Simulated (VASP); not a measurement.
Here is a VASP 6.6.1 calculation.

Contents of INCAR:

```
SYSTEM = SiC2
PREC = Accurate
ENCUT = 600
EDIFF = 1E-6
ISMEAR = 0
SIGMA = 0.1
LREAL = .FALSE.
LASPH = .TRUE.
NELM = 120
ALGO = Normal
ISIF = 2
LWAVE = .FALSE.
LCHARG = .TRUE.
GGA = PE
LELF = .TRUE.
LVHAR = .TRUE.
NBANDS = 13
GGA_COMPAT = .FALSE.
```

The input KPOINTS:

```
regular mesh
0
G
  8 8 8
  0 0 0
```

File POSCAR:

```
SiC2
1.0
   -1.4193064010      1.9601624053      3.2775885153
    1.4193064010     -1.9601624053      3.2775885153
    1.4193064010      1.9601624053     -3.2775885153
Si C
1 2
Direct
    0.5184975136      0.5184975136      0.0000000000
    0.8480886069      0.0185150607      0.8295735462
    0.1889415145      0.0185150607      0.1704264538
```

Potentials or basis: VASP PAW PBE potentials, release 64 (Si, C).

Launch:

```bash
$ cat potpaw_PBE.64/Si/POTCAR potpaw_PBE.64/C/POTCAR > POTCAR
$ mpirun -np 1 vasp_std > vasp.out
```

(1) Estimate the band gap on the k mesh.

(2) Predict the largest force.

(3) What does it give for the pressure?

## Answers

(1) zero (bands 6 and 7 overlap by 4.79 eV).

(2) 0.052 eV/Å.

(3) 0.0 GPa.

Time and hardware: the PBE single point behind this (3 atoms in its input) took 47 s (wall time) on one MPI rank of Intel Xeon 8481C. The host was shared with other jobs, which can slow a run.
